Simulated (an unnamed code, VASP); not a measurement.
**Ag: VASP beside the unnamed code**

The input POSCAR:

```
Ag
1.0
    0.0000000000      1.9818070000      2.1043930000
    1.9818070000      0.0000000000      2.1043930000
    1.9818070000      1.9818070000      0.0000000000
Ag
1
Direct
    0.0000000000      0.0000000000      0.0000000000
```

File INCAR.step1:

```
SYSTEM = Ag
ALGO = Normal
EDIFF = 1E-4
ENCUT = 520
GGA = PE
ISMEAR = 0
LASPH = .TRUE.
LCHARG = .FALSE.
LREAL = .FALSE.
LWAVE = .TRUE.
NBANDS = 12
NELM = 80
PREC = Accurate
SIGMA = 0.15
```

Contents of INCAR.step2:

```
SYSTEM = Ag
ALGO = Normal
EDIFF = 1E-6
ENCUT = 520
ISIF = 2
ISMEAR = 0
ISTART = 1
LASPH = .TRUE.
LCHARG = .FALSE.
LMIXTAU = .TRUE.
LREAL = .FALSE.
LWAVE = .FALSE.
METAGGA = R2SCAN
NBANDS = 12
NELM = 80
PREC = Accurate
SIGMA = 0.15
```

The input KPOINTS:

```
k-points
0
G
  20 20 20
  0 0 0
```

Input for the unnamed code:

```yaml
crystal:
  lattice:
    - [0.0, 1.981807, 2.104393]
    - [1.981807, 0.0, 2.104393]
    - [1.981807, 1.981807, 0.0]
  atoms:
    - { symbol: Ag, position: [0.0, 0.0, 0.0] }
basis:
  ecutwfc: 500
kpoints:
  mp_grid: { grid: [20, 20, 20] }
hamiltonian:
  xc: r2scan
scf:
  occupations: { method: gaussian, width: 0.15 }
output:
  forces: true
  stress: true
  eigenvalues: true
```

Change from the starting cell: strain -0.030 along x and y, +0.030 along z, atoms carried along.

Alike in both runs: task single point; functional r2SCAN; k mesh 20 × 20 × 20; occupations gaussian, width 0.15 eV; no spin polarisation.

|  | VASP | unnamed code |
| --- | --- | --- |
| version | VASP 6.6.1 | unnamed code |
| potentials or method | VASP PAW PBE potentials, release 64 (Ag) | scalar-relativistic, plane waves, PAW |
| plane-wave cutoff (eV) | 520 | 500 |
| valence electrons in the cell | 11 | 19 |

```tsv
	VASP	unnamed code	unnamed code less VASP
gap on the k mesh at the Fermi level (eV)	none	none	-
pressure (GPa)	5.6	5.4	-0.22
traceless stress, the component that is largest in VASP (GPa)	-2.14	-2.10	+0.037
```

VASP's potentials were made for PBE, not for r2SCAN. A gap of «none» marks a metal or a gap that the smearing closes. VASP's potentials hold 11 valence electrons a cell and the unnamed code's 19, so a difference there can come from the potentials and not from the codes.

Run times:

- unnamed code: 12 s of wall time on 1 thread of an Intel Xeon Platinum 8488C (Sapphire Rapids), started by `dft run input.yaml --threads 1 --pin off --max-ram 2560MiB --backend cpu --events-out ev --progress --plain --runs-dir out`.

Each run was timed once on a shared host, so it is rough. A time includes anything else that the run computed. The unnamed code was a development build.
